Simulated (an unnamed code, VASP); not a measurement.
BiS2: VASP beside the unnamed code

```
Bi S
1.0
     6.19515    0.00000    0.00000
     0.00000    6.19515    0.00000
     0.00000    0.00000    4.38316
Bi S
2 4
Direct
  0.00000 0.00000 0.00000
  0.50000 0.50000 0.50000
  0.31128 0.31128 0.00000
  0.68872 0.68872 0.00000
  0.18872 0.81128 0.50000
  0.81128 0.18872 0.50000
```

Alike in both runs: functional PBE; k mesh 4 × 4 × 4; occupations gaussian, width 0.1 eV; no spin polarisation.

The unnamed code relaxed the structure, and its values are those at the end. VASP's run is a single point on that final structure, the one shown.

```csv
,VASP,unnamed code
version,VASP 6.6.1,unnamed code
potentials or method,"VASP PAW PBE potentials, release 64 (Bi_d, S), cutoff 500 eV","scalar-relativistic, plane waves, PAW"
valence electrons in the cell,54,54
```

```tsv
	VASP	unnamed code	unnamed code less VASP
gap on the k mesh at the Fermi level (eV)	none	none	-
pressure (GPa)	-0.1	0.0	+0.07
```

A gap of «none» marks a metal or a gap that the smearing closes.

Neither program's run includes spin-orbit coupling.

How long it took:

|  | VASP | unnamed code |
| --- | --- | --- |
| wall time | not given | 23 s |
| run on | 1 core | 1 thread |
| processor | Intel Xeon 6975P-C (Granite Rapids) | Intel Xeon at 2.7 GHz |
| launch command | `mpirun -np 1 vasp_std > vasp.out` | `dft run input.yaml --threads 1 --pin off --max-ram 2560MiB --backend cpu --events-out ev --progress --plain --runs-dir out` |

Each run was timed once on a host shared with other jobs, which can slow it. The unnamed code's time covers its whole relaxation, of 4 steps. The unnamed code was a development build. These times show the scale of the cost.
